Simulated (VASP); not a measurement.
# Al2O3 (R-3c) in VASP: single point with PBE

Aim: the single point of Al2O3 with PBE.

Program: VASP 6.6.1. These are calculated values, not measurements. Logs are shortened: lines on timing, memory, paths and dates and some standing lists are left out, and cuts for length are marked.

## 1. The cell of the first run

Symmetry: R-3c, No. 167, trigonal system. Conventional cell: a = 4.808 Å, b = 4.808 Å, c = 13.123 Å, α = 90.00°, β = 90.00°, γ = 120.00°. Within 2.5 Å of Al (site symmetry 3) lie 6 O at 1.87 to 1.99 Å. Within 2.9 Å of O (site symmetry 2) lie 4 Al at 1.87 to 1.99 Å and 12 O at 2.55 to 2.90 Å. O (site symmetry 2) has 4 Al at 1.87 to 1.99 Å and 12 O at 2.55 to 2.90 Å within 2.9 Å.

## 2. Single point, PBE

INCAR reads:

```
PREC = Accurate ; ENCUT = 600
EDIFF = 1E-6 ; ISMEAR = 0
SIGMA = 0.01 ; LREAL = Auto
LASPH = T ; NELM = 120
ALGO = Normal ; ISIF = 2
LWAVE = F ; LCHARG = F
GGA = PE ; NBANDS = 122
GGA_COMPAT = F
```

KPOINTS reads:

```
regular mesh
0
Gamma
  1 1 1
```

POSCAR reads:

```
Al2O3
1.0
    2.4039417622      1.3879164235      4.3742070937
   -4.8078835245      2.7758328471      8.7484141875
    0.0000000000     -5.5516656942      8.7484141875
Al O
16 24
Direct
    0.6478877067      0.3239438534      0.3239438534
    0.8521122933      0.4260561466      0.4260561466
    0.1478877067      0.0739438534      0.0739438534
    0.3521122933      0.1760561466      0.1760561466
    0.6478877067      0.3239438534      0.8239438534
    0.8521122933      0.4260561466      0.9260561466
    0.1478877067      0.0739438534      0.5739438534
    0.3521122933      0.1760561466      0.6760561466
    0.6478877067      0.8239438534      0.3239438534
    0.8521122933      0.9260561466      0.4260561466
    0.1478877067      0.5739438534      0.0739438534
    0.3521122933      0.6760561466      0.1760561466
    0.6478877067      0.8239438534      0.8239438534
    0.8521122933      0.9260561466      0.9260561466
    0.1478877067      0.5739438534      0.5739438534
    0.3521122933      0.6760561466      0.6760561466
    0.4438508614      0.0280745693      0.3750000000
    0.9438508614      0.1250000000      0.2780745693
    0.0561491386      0.3750000000      0.2219254307
    0.7500000000      0.2219254307      0.0280745693
    0.2500000000      0.2780745693      0.4719254307
    0.5561491386      0.4719254307      0.1250000000
    0.4438508614      0.0280745693      0.8750000000
    0.9438508614      0.1250000000      0.7780745693
    0.0561491386      0.3750000000      0.7219254307
    0.7500000000      0.2219254307      0.5280745693
    0.2500000000      0.2780745693      0.9719254307
    0.5561491386      0.4719254307      0.6250000000
    0.4438508614      0.5280745693      0.3750000000
    0.9438508614      0.6250000000      0.2780745693
    0.0561491386      0.8750000000      0.2219254307
    0.7500000000      0.7219254307      0.0280745693
    0.2500000000      0.7780745693      0.4719254307
    0.5561491386      0.9719254307      0.1250000000
    0.4438508614      0.5280745693      0.8750000000
    0.9438508614      0.6250000000      0.7780745693
    0.0561491386      0.8750000000      0.7219254307
    0.7500000000      0.7219254307      0.5280745693
    0.2500000000      0.7780745693      0.9719254307
    0.5561491386      0.9719254307      0.6250000000
```

Potentials or basis: VASP PAW PBE potentials, release 64 (Al, O).

Started as:

```sh
cat potpaw_PBE.64/Al/POTCAR potpaw_PBE.64/O/POTCAR > POTCAR
mpirun -np 1 vasp_gam > vasp.out
```

OUTCAR:

```text
PREC = Accurate
   ENCUT = 600
   EDIFF = 1E-6
   ISMEAR = 0
   LREAL = Auto
   LASPH = T
   NELM = 120
   ISIF = 2
   GGA = PE

 ion  position               nearest neighbor table
   1  0.648  0.324  0.324-  21 1.87  22 1.87  18 1.87  29 1.99  26 1.99  19 1.99   2 2.68   8 2.82
                            12 2.82   4 2.82   2 3.25   6 3.25  10 3.25
   2  0.852  0.426  0.426-  21 1.87  30 1.87  28 1.87  19 1.99  26 1.99  29 1.99   1 2.68  11 2.82
                             7 2.82  15 2.82   1 3.25   5 3.25   9 3.25
   3  0.148  0.074  0.074-  20 1.87  31 1.87  23 1.87  18 1.99  27 1.99  34 1.99   4 2.68  10 2.82
                             6 2.82  14 2.82   4 3.25   8 3.25  12 3.25
   4  0.352  0.176  0.176-  20 1.87  17 1.87  19 1.87  34 1.99  27 1.99  18 1.99   3 2.68   5 2.82
                             9 2.82   1 2.82   3 3.25   7 3.25  11 3.25
   5  0.648  0.324  0.824-  27 1.87  28 1.87  24 1.87  35 1.99  20 1.99  25 1.99   6 2.68   4 2.82
                            16 2.82   8 2.82   6 3.25   2 3.25  14 3.25
   6  0.852  0.426  0.926-  27 1.87  36 1.87  22 1.87  25 1.99  20 1.99  35 1.99   5 2.68  15 2.82
                             3 2.82  11 2.82   5 3.25   1 3.25  13 3.25
   7  0.148  0.074  0.574-  26 1.87  37 1.87  17 1.87  24 1.99  21 1.99  40 1.99   8 2.68  14 2.82
                             2 2.82  10 2.82   8 3.25   4 3.25  16 3.25
   8  0.352  0.176  0.676-  26 1.87  23 1.87  25 1.87  40 1.99  21 1.99  24 1.99   7 2.68   1 2.82
                            13 2.82   5 2.82   7 3.25   3 3.25  15 3.25
   9  0.648  0.824  0.324-  33 1.87  34 1.87  30 1.87  17 1.99  38 1.99  31 1.99  10 2.68  16 2.82
[... 37 lines left out ...]
  39  0.250  0.778  0.972-  13 1.87  14 1.87  11 1.99  12 1.99
  40  0.556  0.972  0.625-  13 1.87  10 1.87   8 1.99   7 1.99

  LATTYP: Found a base centered monoclinic cell.
 ALAT       =    14.1357249094
 B/A-ratio  =     0.6802457681
 C/A-ratio  =     0.3664920514
 COS(beta)  =    -0.1016821369

  Lattice vectors:

 A1 = (   7.2118252867,  -1.3879164236,  -4.3742070938)
 A2 = (   2.4039417622,   6.9395821177,  -4.3742070938)
 A3 = (   2.4039417622,   1.3879164235,   4.3742070937)

Analysis of symmetry for initial positions (statically):
=====================================================================
 Subroutine PRICEL returns following result:

  LATTYP: Found a trigonal (rhomboedric) cell.
 ALAT       =     5.1806308201
 COS(alpha) =     0.5693617614

  Lattice vectors:

 A1 = (   2.4039417622,   1.3879164235,   4.3742070937)
 A2 = (  -2.4039417623,   1.3879164236,   4.3742070937)
 A3 = (   0.0000000000,  -2.7758328471,   4.3742070937)

   4 primitive cells build up your supercell.

 Routine SETGRP: Setting up the symmetry group for a
 base centered monoclinic supercell.

 Subroutine GETGRP returns: Found  4 space group operations
 (whereof  2 operations were pure point group operations)
 out of a pool of  4 trial point group operations.

The static configuration has the point symmetry S_2 .
 The point group associated with its full space group is C_2h.

Analysis of symmetry for dynamics (positions and initial velocities):
=====================================================================
 Subroutine PRICEL returns following result:

  LATTYP: Found a trigonal (rhomboedric) cell.
 ALAT       =     5.1806308201
 COS(alpha) =     0.5693617614

  Lattice vectors:

 A1 = (   2.4039417622,   1.3879164235,   4.3742070937)
 A2 = (  -2.4039417623,   1.3879164236,   4.3742070937)
 A3 = (   0.0000000000,  -2.7758328471,   4.3742070937)

   4 primitive cells build up your supercell.

 Routine SETGRP: Setting up the symmetry group for a
 base centered monoclinic supercell.

 Subroutine GETGRP returns: Found  4 space group operations
 (whereof  2 operations were pure point group operations)
 out of a pool of  4 trial point group operations.

The dynamic configuration has the point symmetry S_2 .
 The point group associated with its full space group is C_2h.

 Subroutine INISYM returns: Found  4 space group operations
 (whereof  2 operations are pure point group operations),
 and found     4 'primitive' translations

----------------------------------------------------------------------------------------

                                     Primitive cell

  volume of cell :      87.5665

  direct lattice vectors                    reciprocal lattice vectors
     2.403941762  1.387916424  4.374207094     0.207991728  0.120084080  0.076204287
    -2.403941762  1.387916424  4.374207094    -0.207991728  0.120084080  0.076204287
     0.000000000 -2.775832847  4.374207094    -0.000000000 -0.240168160  0.076204287

  length of vectors
     5.180630820  5.180630820  5.180630820     0.251967931  0.251967931  0.251967931

  position of ions in fractional coordinates (direct lattice)
     0.647887707  0.647887707  0.647887707
     0.852112293  0.852112293  0.852112293
     0.147887707  0.147887707  0.147887707
     0.352112293  0.352112293  0.352112293
     0.443850861  0.056149139  0.750000000
     0.943850861  0.250000000  0.556149139
     0.056149139  0.750000000  0.443850861
     0.750000000  0.443850861  0.056149139
     0.250000000  0.556149139  0.943850861
     0.556149139  0.943850861  0.250000000

  ion indices of the primitive-cell ions
   primitive index   ion index
                 1           1
                 2           2
                 3           3
                 4           4
                 5          29
                 6          18
                 7          19
                 8          26
                 9          21
                10          22

----------------------------------------------------------------------------------------

 KPOINTS: regular mesh

Automatic generation of k-mesh.
 Grid dimensions read from file:
 generate k-points for:    1    1    1

 Generating k-lattice:

  Cartesian coordinates                     Fractional coordinates (reciprocal lattice)
     0.207991728  0.120084080  0.076204287     1.000000000  0.000000000  0.000000000
    -0.103995864  0.060042040  0.038102144     0.000000000  1.000000000 -0.000000000
    -0.000000000 -0.120084080  0.038102144    -0.000000000 -0.000000000  1.000000000

  Length of vectors
     0.251967931  0.125983966  0.125983966

  Shift w.r.t. Gamma in fractional coordinates (k-lattice)
     0.000000000  0.000000000  0.000000000

 Subroutine IBZKPT returns following result:
 ===========================================

 Found      1 irreducible k-points:

 Following reciprocal coordinates:
            Coordinates               Weight
  0.000000  0.000000  0.000000      1.000000
   k-points           NKPTS =      1   k-points in BZ     NKDIM =      1   number of bands    NBANDS=    122
   number of dos      NEDOS =    301   number of ions     NIONS =     40
   total plane-waves  NPLWV = 296352
   dimension x,y,z NGX =    42 NGY =   84 NGZ =   84
   dimension x,y,z NGXF=    84 NGYF=  168 NGZF=  168
   ions per type =              16  24
   NGX,Y,Z   is equivalent  to a cutoff of  13.48, 13.48, 13.48 a.u.
   NGXF,Y,Z  is equivalent  to a cutoff of  26.96, 26.96, 26.96 a.u.
 SYSTEM =  unknown system
   PREC   = accura    normal or accurate (medium, high low for compatibility)
   ISTART =      0    job   : 0-new  1-cont  2-samecut
   ICHARG =      2    charge: 1-file 2-atom 10-const
   ISPIN  =      1    spin polarized calculation?
   LNONCOLLINEAR =      F non collinear calculations
   LSORBIT =      F    spin-orbit coupling
   LASPH  =      T    aspherical Exc in radial PAW
   ENCUT  =  600.0 eV  44.10 Ry    6.64 a.u.  10.35 20.69 20.69*2*pi/ulx,y,z
   NELM   =    120;   NELMIN=  2; NELMDL= -5     # of ELM steps
   EDIFF  = 0.1E-05   stopping-criterion for ELM
   LREAL  =      T    real-space projection
   EDIFFG = 0.1E-04   stopping-criterion for IOM
   NSW    =      0    number of steps for IOM
   IBRION =     -1    ionic relax: 0-MD 1-quasi-New 2-CG
   NFREE  =      0    steps in history (QN), initial steepest desc. (CG)
   ISIF   =      2    stress and relaxation
   ISYM   =      2    0-nonsym 1-usesym 2-fastsym
   POTIM  = 0.5000    time-step for ionic-motion
   TEBEG  =    0.0;   TEEND  =   0.0 temperature during run
   PSTRESS=    0.0 pullay stress
   NELECT =     192.0000    total number of electrons
   NUPDOWN=      -1.0000    fix difference up-down
   EMIN   =  10.00;   EMAX   =-10.00  energy-range for DOS
   EFERMI =   0.00;   METHOD = LEGACY
   ISMEAR =     0;   SIGMA  =   0.01  broadening in eV -4-tet -1-fermi 0-gaus
   EFERMI_NEDOS =   21; number of points for ismear=-14 and -15
   IALGO  =     38    algorithm
   IMIX   =      4    mixing-type and parameters
     AMIX     =   0.40;   BMIX     =  1.00
     AMIX_MAG =   1.60;   BMIX_MAG =  1.00
  volume/ion in A,a.u.               =       8.76        59.09
  Fermi-wavevector in a.u.,A,eV,Ry     =   1.339808  2.531870 24.423627  1.795086
  Thomas-Fermi vector in A             =   2.468171
   LORBIT       =      0    0 simple, 1 ext, 2 COOP (PROOUT), +10 PAW based schemes
   GGA     = PE    functional components
   LHFCALC =     F    Hartree Fock is set to
   AEXX    =    0.0000 exact exchange contribution
   IVDW    =     0    specifies the selected vdW correction
   LEPSILON=     F    determine dielectric tensor
   LRPA    =     F    only Hartree local field effects (RPA)
 non-spin polarized calculation
 Gauss-broadening in eV      SIGMA  =   0.01
  energy-cutoff  :      600.00
  volume of cell :      350.27
 maximum number of plane-waves:      5844
 NGX is ok and might be reduce to    42
   NGX = 21   NGY = 41   NGZ = 41

 number of electron     191.9999994 magnetization

 Free energy of the ion-electron system (eV)
  ---------------------------------------------------
  ext. energy  EPLUGINS =         0.00000000
  ---------------------------------------------------
  free energy    TOTEN  =      -296.77066738 eV

  energy without entropy =     -296.77066738  energy(sigma->0) =     -296.77066738

 E-fermi :   5.9172     XC(G=0): -11.5299

 val. band max:        5.8558516578   @ k =   0.0000   0.0000   0.0000
 cond. band min:      11.6806172517   @ k =   0.0000   0.0000   0.0000
 fundamental gap:      5.8247655939
 Fermi energy:         5.9171566144

 k-point     1 :       0.0000    0.0000    0.0000
  band No.  band energies     occupation
      1     -13.1791      2.00000
      2     -12.1025      2.00000
      3     -12.1025      2.00000
      4     -12.0478      2.00000
      5     -12.0478      2.00000
      6     -12.0433      2.00000
[... 100 lines left out ...]
    107      15.1939      0.00000
    108      15.3113      0.00000
 [bands above 108 left out]

------------------------ aborting loop because EDIFF is reached ----------------------------------------

  FORCE on cell =-STRESS in cart. coord.  units (eV):
  Direction    XX          YY          ZZ          XY          YZ          ZX
  --------------------------------------------------------------------------------------
  -------------------------------------------------------------------------------------
  Total       -1.9396581      3.2514284     -1.2295199     -4.4956128      0.3777810      0.6543359
  in kB       -8.8723351     14.8726015     -5.6240387    -20.5637183      1.7280362      2.9930468
  external PRESSURE =       0.1254092 kB  Pullay stress =       0.0000000 kB

 VOLUME and BASIS-vectors are now :
 -----------------------------------------------------------------------------
  energy-cutoff  :      600.00
  volume of cell :      350.27
      direct lattice vectors                 reciprocal lattice vectors
     2.403941762  1.387916424  4.374207094     0.207991728  0.120084080  0.076204287
    -4.807883525  2.775832847  8.748414187    -0.103995864  0.060042040  0.038102144
     0.000000000 -5.551665694  8.748414187    -0.000000000 -0.120084080  0.038102144

 POSITION                                       TOTAL-FORCE (eV/Angst)
 -----------------------------------------------------------------------------------
     -0.00000     -0.00000      8.50199         0.000351     -0.086168     -0.036742
      0.00000      0.00000     11.18195         0.074448     -0.043388      0.036742
     -0.00000     -0.00000      1.94067        -0.074448      0.043388     -0.036742
      0.00000      0.00000      4.62064        -0.000351      0.086168      0.036742
     -0.00000     -2.77583     12.87619         0.000351     -0.086168     -0.036742
      0.00000     -2.77583     15.55615         0.074448     -0.043388      0.036742
[... 32 lines left out ...]
     -3.13991     -2.88902     16.40328        -0.376250      0.651684      0.000000
     -3.33595     -0.00000     16.40328        -0.228744      0.400039     -0.027197
 -----------------------------------------------------------------------------------
    total drift:                                0.000000      0.000000     -0.000000

  FREE ENERGIE OF THE ION-ELECTRON SYSTEM (eV)
  ---------------------------------------------------
  free  energy   TOTEN  =      -296.7706673846 eV

  energy  without entropy=     -296.7706673846  energy(sigma->0) =     -296.77066738
```

Run time: 3.4 min. Hardware: 1 thread of Intel Xeon 8481C, shared host; peak memory 0.57 GiB.

What came out:

```yaml
Free_energy: -296.7707 eV
Pressure: 0.0 GPa
Largest_force: 0.752 eV/Å
Band_gap_on_the_k_mesh: 5.82 eV
```

Forces on the atoms (eV/Å):
```
Al   0.000 -0.086 -0.037
Al   0.074 -0.043  0.037
Al  -0.074  0.043 -0.037
Al   0.000  0.086  0.037
Al   0.000 -0.086 -0.037
Al   0.074 -0.043  0.037
Al  -0.074  0.043 -0.037
Al   0.000  0.086  0.037
Al   0.000 -0.086 -0.037
Al   0.074 -0.043  0.037
Al  -0.074  0.043 -0.037
Al   0.000  0.086  0.037
Al   0.000 -0.086 -0.037
Al   0.074 -0.043  0.037
Al  -0.074  0.043 -0.037
Al   0.000  0.086  0.037
O    0.229 -0.400  0.027
O   -0.232  0.398  0.027
O    0.232 -0.398 -0.027
O    0.376 -0.652  0.000
O   -0.376  0.652  0.000
O   -0.229  0.400 -0.027
O    0.229 -0.400  0.027
O   -0.232  0.398  0.027
O    0.232 -0.398 -0.027
O    0.376 -0.652  0.000
O   -0.376  0.652  0.000
O   -0.229  0.400 -0.027
O    0.229 -0.400  0.027
O   -0.232  0.398  0.027
O    0.232 -0.398 -0.027
O    0.376 -0.652  0.000
O   -0.376  0.652  0.000
O   -0.229  0.400 -0.027
O    0.229 -0.400  0.027
O   -0.232  0.398  0.027
O    0.232 -0.398 -0.027
O    0.376 -0.652  0.000
O   -0.376  0.652  0.000
O   -0.229  0.400 -0.027
```

Levels at points of the mesh, in eV from the valence-band top:
| k point | band 94 | band 95 | band 96 | band 97 | band 98 | band 99 |
| --- | --- | --- | --- | --- | --- | --- |
| (0.00, 0.00, 0.00) | -0.04 | -0.04 | 0.00 | 5.82 | 8.87 | 9.11 |

Caveat: the k points lie up to 1.22 Å⁻¹ apart.
